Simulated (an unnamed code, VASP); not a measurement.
# Si6S: VASP beside the unnamed code

The input INCAR:

```
SYSTEM = Si6S
ALGO     = Normal         ! electronic algorithm
DIPOL    = 0.5 0.5 0.333
EDIFF    = 1E-6           ! SCF threshold, eV
ENCUT    = 400            ! plane-wave cutoff, eV
GGA      = PS             ! functional
GGA_COMPAT= .False.      
IDIPOL   = 3            
ISIF     = 2              ! what is computed and relaxed
ISMEAR   = 0              ! smearing method
ISPIN    = 2              ! spin polarisation
LASPH    = .True.         ! aspherical terms in the spheres
LCHARG   = .False.        ! write CHGCAR
LDIPOL   = .True.       
LORBIT   = 11             ! projections on sites
LREAL    = .False.        ! projectors in reciprocal space
LWAVE    = .False.        ! write WAVECAR
MAGMOM   = 0 0 0 0 0 0 2  ! initial moments
NBANDS   = 28             ! bands
NELM     = 200            ! most SCF steps
NELMDL   = -8           
PREC     = Accurate       ! precision mode
SIGMA    = 0.05           ! smearing width, eV
```

KPOINTS

```
k-points
0
Gamma
  7 5 1
  0 0 0
```

The input POSCAR:

```
Si6S
1.0
    3.8675355695      0.0000000000      0.0000000000
    0.0000000000      5.4695212554      0.0000000000
    0.0000000000      0.0000000000     19.2238421361
Si S
6 1
Direct
    0.5000000000      0.0000000000      0.2080749505
    0.0000000000      0.2500000000      0.2080749505
    0.0000000000      0.5024402202      0.3062860998
    0.5000000000      0.7475597798      0.3062860998
    0.5000000000      0.0098635024      0.4017845174
    0.0000000000      0.2401364976      0.4017845174
    1.0000000000      0.0098635024      0.4972707393
```

Input for the unnamed code:

```yaml
crystal:
  lattice:
    - [3.8675355695, 0.0, 0.0]
    - [0.0, 5.4695212554, 0.0]
    - [0.0, 0.0, 19.2238421361]
  atoms:
    - { symbol: Si, position: [0.5, 0.0, 0.2080749505] }
    - { symbol: Si, position: [0.0, 0.25, 0.2080749505] }
    - { symbol: Si, position: [0.0, 0.5024402202, 0.3062860998] }
    - { symbol: Si, position: [0.5, 0.7475597798, 0.3062860998] }
    - { symbol: Si, position: [0.5, 0.0098635024, 0.4017845174] }
    - { symbol: Si, position: [0.0, 0.2401364976, 0.4017845174] }
    - { symbol: S, position: [1.0, 0.0098635024, 0.4972707393], spin: 2.0 }
basis:
  ecutwfc: "40.4 Ry"
kpoints:
  mp_grid: { grid: [7, 5, 1] }
hamiltonian:
  xc: pbesol
  pseudopotentials: { kind: paw, paw: { folder: soft_1 } }
scf:
  occupations: { method: gaussian, width: 0.05 }
output:
  forces: true
  eigenvalues: true
magnetization:
  spin_polarized: true
efield:
  axis: 3
  dipole_correction: true
  ramp_width: 0.04
```

Alike in both runs: task single point; functional PBEsol; k mesh 7 × 5 × 1; occupations gaussian, width 0.05 eV; collinear spin.

|  | VASP | unnamed code |
| --- | --- | --- |
| version | VASP 6.6.1 | unnamed code |
| potentials or method | VASP PAW PBE potentials, release 64 (Si, S) | scalar-relativistic, plane waves, PAW |
| plane-wave cutoff (eV) | 400 | 550 |
| valence electrons in the cell | 30 | 30 |

The unnamed code gave:

* gap on the k mesh at the Fermi level (eV): none
* rms of the force components (eV/Å): 0.238
* net moment per atom (μB): 0.07
* size of the moment on the site where the two differ most (μB): 0.05

What did VASP give for the same quantities?

gap on the k mesh at the Fermi level (eV): none; rms of the force components (eV/Å): 0.237; net moment per atom (μB): 0.07; size of the moment on the site where the two differ most (μB): 0.05.

VASP's potentials were made for PBE, not for PBEsol, and the unnamed code warns of the same on its side. Site moments also hang on the region over which each program counts them. Atom by atom the forces differ by 0.006 eV/Å (rms over components). A gap of «none» marks a metal or a gap that the smearing closes. With one functional, cell and mesh, what is left measures potentials, basis and numerics.

Run times:

|  | VASP | unnamed code |
| --- | --- | --- |
| wall time | not given | 31 s |
| run on | 1 core | 2 threads |
| processor | virtual AMD Turin | Arm Neoverse V2 |
| launch command | `mpirun -np 1 vasp_std > vasp.out` | `dft run input.yaml --threads 2 --pin off --max-ram 6144MiB --backend cpu --events-out ev --progress --plain --runs-dir out` |

Each run was timed once on a shared host, so it is rough. A time includes anything else that the run computed. The unnamed code was a development build.
